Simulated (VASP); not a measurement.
# Ir (Fm-3m) in VASP: notebook

Runs on Ir. Level: PBE. Tasks: relaxation of cell and atoms, single point.

Program: VASP 6.6.1. These are calculated values, not measurements. Logs are shortened: lines on timing, memory, paths and dates and some standing lists are left out, and cuts for length are marked.

## Step 1: The cell of the first run

It takes space group Fm-3m (No. 225, cubic). Conventional cell: a = 3.876 Å, b = 3.876 Å, c = 3.876 Å, α = 90.00°, β = 90.00°, γ = 90.00°. Within 3.6 Å of Ir (site symmetry m-3m) lie 12 Ir at 2.74 Å.

## Step 2: Relaxation of cell and atoms, PBE

Contents of INCAR:

```
ALGO     = Normal         # electronic algorithm
EDIFF    = 1E-7           # SCF threshold, eV
EDIFFG   = -0.002         # ionic threshold
ENCUT    = 500            # plane-wave cutoff, eV
GGA      = PE             # functional
GGA_COMPAT= False        
IBRION   = 2              # ionic algorithm
ISIF     = 3              # what is computed and relaxed
ISMEAR   = 0              # smearing method
LASPH    = True           # aspherical terms in the spheres
LCHARG   = False          # write CHGCAR
LREAL    = False          # projectors in reciprocal space
LWAVE    = False          # write WAVECAR
NELM     = 120            # most SCF steps
NELMIN   = 4            
NSW      = 100            # ionic steps
PREC     = Accurate       # precision mode
SIGMA    = 0.1            # smearing width, eV
```

Contents of KPOINTS:

```
k-points
0
Gamma
  18 18 18
```

Contents of POSCAR:

```
Ir
1.0
    0.0000000000      1.9377832451      1.9377832451
    1.9377832451      0.0000000000      1.9377832451
    1.9377832451      1.9377832451      0.0000000000
Ir
1
Direct
    0.0000000000      0.0000000000      0.0000000000
```

Potentials or basis: VASP PAW PBE potentials, release 64 (Ir).

The run is started by

```sh
cat potpaw_PBE.64/Ir/POTCAR > POTCAR
mpirun -np 1 vasp_std > vasp.out
```

OUTCAR:

```text
EDIFF = 1E-7
   EDIFFG = -0.002
   ENCUT = 500
   GGA = PE
   IBRION = 2
   ISIF = 3
   ISMEAR = 0
   LASPH = True
   LREAL = False
   NELM = 120
   NELMIN = 4
   NSW = 100
   PREC = Accurate

 ion  position               nearest neighbor table
   1  0.000  0.000  0.000-

  LATTYP: Found a face centered cubic cell.
 ALAT       =     3.8755664902

  Lattice vectors:

 A1 = (   0.0000000000,   1.9377832451,   1.9377832451)
 A2 = (   1.9377832451,   0.0000000000,   1.9377832451)
 A3 = (   1.9377832451,   1.9377832451,   0.0000000000)

Analysis of symmetry for initial positions (statically):
=====================================================================
 Subroutine PRICEL returns:
 Original cell was already a primitive cell.

 Routine SETGRP: Setting up the symmetry group for a
 face centered cubic supercell.

 Subroutine GETGRP returns: Found 48 space group operations
 (whereof 48 operations were pure point group operations)
 out of a pool of 48 trial point group operations.

The static configuration has the point symmetry O_h .

Analysis of symmetry for dynamics (positions and initial velocities):
=====================================================================
 Subroutine PRICEL returns:
 Original cell was already a primitive cell.

 Routine SETGRP: Setting up the symmetry group for a
 face centered cubic supercell.

 Subroutine GETGRP returns: Found 48 space group operations
 (whereof 48 operations were pure point group operations)
 out of a pool of 48 trial point group operations.

The dynamic configuration has the point symmetry O_h .

 Subroutine INISYM returns: Found 48 space group operations
 (whereof 48 operations are pure point group operations),
 and found     1 'primitive' translations

----------------------------------------------------------------------------------------

                                     Primitive cell

  volume of cell :      14.5528

  direct lattice vectors                    reciprocal lattice vectors
     0.000000000  1.937783245  1.937783245    -0.258026795  0.258026795  0.258026795
     1.937783245  0.000000000  1.937783245     0.258026795 -0.258026795  0.258026795
     1.937783245  1.937783245  0.000000000     0.258026795  0.258026795 -0.258026795

  length of vectors
     2.740439346  2.740439346  2.740439346     0.446915519  0.446915519  0.446915519

  position of ions in fractional coordinates (direct lattice)
     0.000000000  0.000000000  0.000000000

  ion indices of the primitive-cell ions
   primitive index   ion index
                 1           1

[... 79 lines left out ...]
   POTIM  = 0.5000    time-step for ionic-motion
   TEBEG  =    0.0;   TEEND  =   0.0 temperature during run
   PSTRESS=    0.0 pullay stress
   NELECT =       9.0000    total number of electrons
   NUPDOWN=      -1.0000    fix difference up-down
   EMIN   =  10.00;   EMAX   =-10.00  energy-range for DOS
   EFERMI =   0.00;   METHOD = LEGACY
   ISMEAR =     0;   SIGMA  =   0.10  broadening in eV -4-tet -1-fermi 0-gaus
   EFERMI_NEDOS =   21; number of points for ismear=-14 and -15
   IALGO  =     38    algorithm
   IMIX   =      4    mixing-type and parameters
     AMIX     =   0.40;   BMIX     =  1.00
     AMIX_MAG =   1.60;   BMIX_MAG =  1.00
  volume/ion in A,a.u.               =      14.55        98.21
  Fermi-wavevector in a.u.,A,eV,Ry     =   1.394785  2.635761 26.469101  1.945424
  Thomas-Fermi vector in A             =   2.518300
   LORBIT       =      0    0 simple, 1 ext, 2 COOP (PROOUT), +10 PAW based schemes
   GGA     = PE    functional components
   LHFCALC =     F    Hartree Fock is set to
   AEXX    =    0.0000 exact exchange contribution
   IVDW    =     0    specifies the selected vdW correction
   LEPSILON=     F    determine dielectric tensor
   LRPA    =     F    only Hartree local field effects (RPA)
 conjugate gradient relaxation of ions
 non-spin polarized calculation
 Gauss-broadening in eV      SIGMA  =   0.10
  energy-cutoff  :      500.00
  volume of cell :       14.55
 maximum number of plane-waves:       380
   NGX =  9   NGY =  9   NGZ =  9

--------------------------------------- Ionic step        1  -------------------------------------------

 number of electron       9.0000000 magnetization

 Free energy of the ion-electron system (eV)
  ---------------------------------------------------
  ext. energy  EPLUGINS =         0.00000000
  ---------------------------------------------------
  free energy    TOTEN  =        -8.85358421 eV

  energy without entropy =       -8.84818150  energy(sigma->0) =       -8.85088286

------------------------ aborting loop because EDIFF is reached ----------------------------------------

  FORCE on cell =-STRESS in cart. coord.  units (eV):
  Direction    XX          YY          ZZ          XY          YZ          ZX
  --------------------------------------------------------------------------------------
  -------------------------------------------------------------------------------------
  Total       -0.0792920     -0.0792920     -0.0792920      0.0000000      0.0000000      0.0000000
  in kB       -8.7296053     -8.7296053     -8.7296053      0.0000000      0.0000000      0.0000000
  external PRESSURE =      -8.7296053 kB  Pullay stress =       0.0000000 kB
[... 22 lines left out ...]
--------------------------------------- Ionic step        2  -------------------------------------------

 number of electron       9.0000000 magnetization

 E-fermi :  10.1496     XC(G=0): -13.8885

 val. band max:       10.1462701287   @ k =   0.5000   0.2222   0.1111
 cond. band min:      10.1544905199   @ k =   0.3333   0.1111   0.0556
 fundamental gap:      0.0082203912
 Fermi energy:        10.1495960809

 k-point     1 :       0.0000    0.0000    0.0000
  band No.  band energies     occupation
      1      -0.8225      2.00000
      2       6.3302      2.00000
      3       6.3302      2.00000
      4       6.3302      2.00000
      5       8.9480      2.00000
      6       8.9480      2.00000
      7      24.4748      0.00000
      8      29.9614      0.00000
[... 287 lines left out ...]
--------------------------------------- Ionic step        3  -------------------------------------------

 number of electron       9.0000000 magnetization

 Free energy of the ion-electron system (eV)
  ---------------------------------------------------
  ext. energy  EPLUGINS =         0.00000000
  ---------------------------------------------------
  free energy    TOTEN  =        -8.85368846 eV

  energy without entropy =       -8.84831294  energy(sigma->0) =       -8.85100070

 E-fermi :   9.9953     XC(G=0): -13.8352

 val. band max:        9.9926781419   @ k =   0.5000   0.2222   0.1111
 cond. band min:       9.9996625414   @ k =   0.3333   0.1111   0.0556
 fundamental gap:      0.0069843994
 Fermi energy:         9.9953111302

 k-point     1 :       0.0000    0.0000    0.0000
  band No.  band energies     occupation
      1      -0.8792      2.00000
      2       6.2292      2.00000
      3       6.2292      2.00000
      4       6.2292      2.00000
      5       8.8096      2.00000
      6       8.8096      2.00000
      7      24.3385      0.00000
      8      29.7720      0.00000
[... 281 lines left out ...]
  FREE ENERGIE OF THE ION-ELECTRON SYSTEM (eV)
  ---------------------------------------------------
  free  energy   TOTEN  =        -8.8536884595 eV

  energy  without entropy=       -8.8483129372  energy(sigma->0) =       -8.85100070

 reached required accuracy - stopping structural energy minimisation
```

OSZICAR:

```text
N       E                     dE             d eps       ncg     rms          rms(c)
DAV:   1     0.436390214241E+02    0.43639E+02   -0.43892E+03  3168   0.988E+02
DAV:   2    -0.877397972785E+01   -0.52413E+02   -0.50524E+02  3144   0.206E+02
[... 19 lines left out ...]
DAV:   1    -0.885774014889E+01   -0.53287E-02   -0.15495E-01  3352   0.649E+00    0.547E-01
DAV:   2    -0.885408476100E+01    0.36554E-02   -0.96420E-03  3432   0.135E+00    0.204E-01
DAV:   3    -0.885368910146E+01    0.39566E-03   -0.18180E-03  3792   0.534E-01    0.699E-02
DAV:   4    -0.885368792139E+01    0.11801E-05   -0.38228E-05  4088   0.674E-02    0.496E-03
DAV:   5    -0.885368834707E+01   -0.42568E-06   -0.84573E-07  4320   0.691E-03    0.173E-03
DAV:   6    -0.885368845151E+01   -0.10444E-06   -0.37687E-08  2408   0.160E-03    0.153E-04
DAV:   7    -0.885368845950E+01   -0.79868E-08   -0.16691E-09  1616   0.468E-04
   3 F= -.88536885E+01 E0= -.88510007E+01  d E =-.104247E-03
```

CONTCAR:

```text
Ir
   1.00000000000000
     0.0000000000000000    1.9361471291160526    1.9361471291160526
     1.9361471291160526   -0.0000000000000000    1.9361471291160526
     1.9361471291160526    1.9361471291160526    0.0000000000000000
  Ir
     1
Direct
     0.0000000000000000    0.0000000000000000    0.0000000000000000

  0.00000000E+00  0.00000000E+00  0.00000000E+00
```

Run time: 28 s. Hardware: 1 thread of Intel Xeon (Emerald Rapids), shared host; peak memory 0.15 GiB.

What came out:

```
Free energy                           : -8.8537 eV
Relaxed volume                        : 14.52 Å³/atom
Relaxed cell                          : a = 2.738 Å, b = 2.738 Å, c = 2.738 Å, α = 60.00°, β = 60.00°, γ = 60.00°
Space group after relaxing (to 0.1 Å) : Fm-3m (No. 225)
Energy gained by relaxing             : 0.1 meV/atom
Ionic steps                           : 3
Pressure after relaxing               : 0.0 GPa
Band gap on the k mesh                : zero (an odd number of electrons rules out a gap without spin polarisation)
```

Step by step:
```csv
step,energy change (eV),largest force (eV/Å),pressure (GPa),volume (Å³)
1,0.0000,0.0000,-0.87,14.55
2,0.0012,0.0000,3.19,14.39
3,-0.0001,0.0000,0.01,14.52
```

Final structure:
```
Ir
1.0
     0.00000    1.93615    1.93615
     1.93615    0.00000    1.93615
     1.93615    1.93615    0.00000
Ir
1
Direct
  0.00000 0.00000 0.00000
```

Caveat: spin-orbit coupling is left out, which moves the levels of the heavy elements.

## Step 3: Single point, PBE

Contents of INCAR:

```
  PREC = Accurate
  ENCUT = 500
  EDIFF = 1E-6
  ISMEAR = 0
  SIGMA = 0.1
  LREAL = False
  LASPH = True
  NELM = 120
  ALGO = Normal
  ISIF = 2
  LWAVE = False
  LCHARG = True
  GGA = PE
  LELF = True
  LVHAR = True
  NBANDS = 10
  GGA_COMPAT = False
```

Contents of KPOINTS:

```
Automatic mesh
0
Gamma
  8 8 8
```

POSCAR is that of step 2.

Potentials or basis: VASP PAW PBE potentials, release 64 (Ir).

The run is started by

```sh
cat potpaw_PBE.64/Ir/POTCAR > POTCAR
mpirun -np 1 vasp_std > vasp.out
```

It took 10 s on 1 thread of Intel Xeon 8481C, shared host; peak memory 0.13 GiB.

It converged, with:

- Free energy: -8.7819 eV
- Pressure: 0.5 GPa
- Band gap on the k mesh: zero (an odd number of electrons rules out a gap without spin polarisation)

Levels at points of the mesh, in eV from the Fermi level:
| k point | band 1 | band 2 | band 3 | band 4 | band 5 | band 6 | band 7 | band 8 |
| --- | --- | --- | --- | --- | --- | --- | --- | --- |
| (0.00, 0.00, 0.00) | -10.87 | -3.77 | -3.77 | -3.77 | -1.19 | -1.19 | 14.31 | 19.75 |
| (0.50, 0.00, 0.00) | -7.86 | -3.86 | -3.86 | -0.73 | 0.80 | 0.80 | 6.93 | 13.86 |
| (0.50, 0.50, 0.00) | -7.63 | -7.09 | 0.78 | 1.35 | 1.35 | 1.65 | 10.08 | 11.53 |

Caveat: spin-orbit coupling is left out, which moves the levels of the heavy elements.

The gap in the log of VASP goes by the Fermi energy; the results here count the filled bands.